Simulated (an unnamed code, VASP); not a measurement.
## Co in VASP and in the unnamed code

Contents of INCAR:

```
SYSTEM = Co
PREC     = Accurate       ! precision mode
ENCUT    = 520            ! plane-wave cutoff, eV
EDIFF    = 1E-6           ! SCF threshold, eV
ISMEAR   = 0              ! smearing method
SIGMA    = 0.15           ! smearing width, eV
LREAL    = .FALSE.        ! projectors in reciprocal space
LASPH    = .TRUE.         ! aspherical terms in the spheres
NELM     = 150            ! most SCF steps
ALGO     = Normal         ! electronic algorithm
ISIF     = 2              ! what is computed and relaxed
LWAVE    = .FALSE.        ! write WAVECAR
LCHARG   = .FALSE.        ! write CHGCAR
ISPIN    = 2              ! spin polarisation
MAGMOM   = 1.91 1.91      ! initial moments
LORBIT   = 11             ! projections on sites
LMAXMIX  = 4              ! l up to which the mixer works
GGA      = PS             ! functional
NBANDS   = 20             ! bands
```

Contents of KPOINTS:

```
Automatic mesh
0
G
  24 24 12
  0 0 0
```

File POSCAR:

```
Co
1.0
    2.5619858200      0.0000000000      0.0000000000
   -1.2809929100      2.2187448043      0.0000000000
    0.0000000000      0.0000000000      4.0023401608
Co
2
Direct
    0.6666666667      0.3333333333      0.2598610000
    0.3333333333      0.6666666667      0.7401390000
```

Input for the unnamed code:

```yaml
crystal:
  lattice:
    - [2.56198582, 0.0, 0.0]
    - [-1.28099291, 2.2187448043, 0.0]
    - [0.0, 0.0, 4.0023401608]
  atoms:
    - { symbol: Co, position: [0.6666666667, 0.3333333333, 0.259861], spin: 1.91 }
    - { symbol: Co, position: [0.3333333333, 0.6666666667, 0.740139], spin: 1.91 }
basis:
  ecutwfc: 420
kpoints:
  mp_grid: { grid: [24, 24, 12] }
hamiltonian:
  xc: pbesol
scf:
  occupations: { method: gaussian, width: 0.15 }
output:
  forces: true
  stress: true
  eigenvalues: true
  populations: true
  write_density: true
  write_potential: true
  elf: true
  volumetric_format: npy
magnetization:
  spin_polarized: true
```

Change from the starting cell: strain +0.030 along x and y, -0.015 along z, atoms carried along.

Alike in both runs: task single point; functional PBEsol; k mesh 24 × 24 × 12; occupations gaussian, width 0.15 eV; collinear spin.

|  | VASP | unnamed code |
| --- | --- | --- |
| version | VASP 6.6.1 | unnamed code |
| potentials or method | VASP PAW PBE potentials, release 64 (Co) | scalar-relativistic, plane waves, PAW |
| plane-wave cutoff (eV) | 520 | 420 |
| valence electrons in the cell | 18 | 34 |

```tsv
	VASP	unnamed code	unnamed code less VASP
gap on the k mesh at the Fermi level (eV)	none	none	-
pressure (GPa)	-17.6	-17.2	+0.42
traceless stress, the component that is largest in VASP (GPa)	5.96	6.26	+0.301
rms of the force components (eV/Å)	0.244	0.252	+0.0083
net moment per atom (μB)	1.63	1.63	+0.006
size of the moment on the site where the two differ most (μB)	1.65	1.71	+0.060
```

VASP's potentials were made for PBE, not for PBEsol. Site moments also hang on the region over which each program counts them. Atom by atom the forces differ by 0.008 eV/Å (rms over components). A gap of «none» marks a metal or a gap that the smearing closes. With one functional, cell and mesh, what is left measures potentials, basis and numerics. VASP's potentials hold 18 valence electrons a cell and the unnamed code's 34, so a difference there can come from the potentials and not from the codes.

Time and hardware:

- unnamed code: 31 s of wall time on 1 thread of an Intel Xeon 6975P-C (Granite Rapids), started by `dft run input.yaml --threads 1 --pin off --max-ram 2560MiB --backend cpu --events-out ev --progress --plain --runs-dir out`.

Each run was timed once on a host shared with other jobs, which can slow it. A run may also have computed things that aren't shown. The unnamed code was a development build.
